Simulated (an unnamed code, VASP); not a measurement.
# Ir in VASP and in the unnamed code

```
Ir
1.0
     0.00000    1.90548    1.90548
     1.90548    0.00000    1.90548
     1.90548    1.90548    0.00000
Ir
1
Cartesian
  0.0000 0.0000 0.0000
```

Alike in both runs: functional LDA; k mesh 48 × 48 × 48; occupations gaussian, width 0.1 eV; no spin polarisation.

The unnamed code relaxed the structure, and its values are those at the end. VASP's run is a single point on that final structure, the one shown.

|  | VASP | unnamed code |
| --- | --- | --- |
| version | VASP 6.6.1 | unnamed code |
| potentials or method | VASP PAW LDA potentials, release 64 (Ir_sv_GW) | scalar-relativistic, plane waves, PAW |
| plane-wave cutoff (eV) | 560 | 420 |
| valence electrons in the cell | 17 | 17 |

|  | VASP | unnamed code | unnamed code less VASP |
| --- | --- | --- | --- |
| gap on the k mesh at the Fermi level (eV) | none | none | - |
| pressure (GPa) | -0.3 | 0.0 | +0.36 |

LDA's correlation is that of Perdew and Zunger in VASP and of Perdew and Wang (1992) in the unnamed code. A gap of «none» marks a metal or a gap that the smearing closes.

Spin-orbit coupling is off throughout.

Cost of the runs:

|  | VASP | unnamed code |
| --- | --- | --- |
| wall time | not given | 20 s |
| run on | 1 core | 8 threads |
| processor | Intel Xeon Platinum 8259CL (Skylake/Cascade Lake) | Intel Xeon Platinum 8488C (Sapphire Rapids) |
| launch command | `mpirun -np 1 vasp_std > vasp.out` | `dft run input.yaml --threads 8 --pin off --max-ram 24576MiB --backend cpu --events-out ev --progress --plain --runs-dir out` |

Each run was timed once on a shared host, so it is rough. The unnamed code's time covers its whole relaxation, of 6 steps. The unnamed code was a development build.
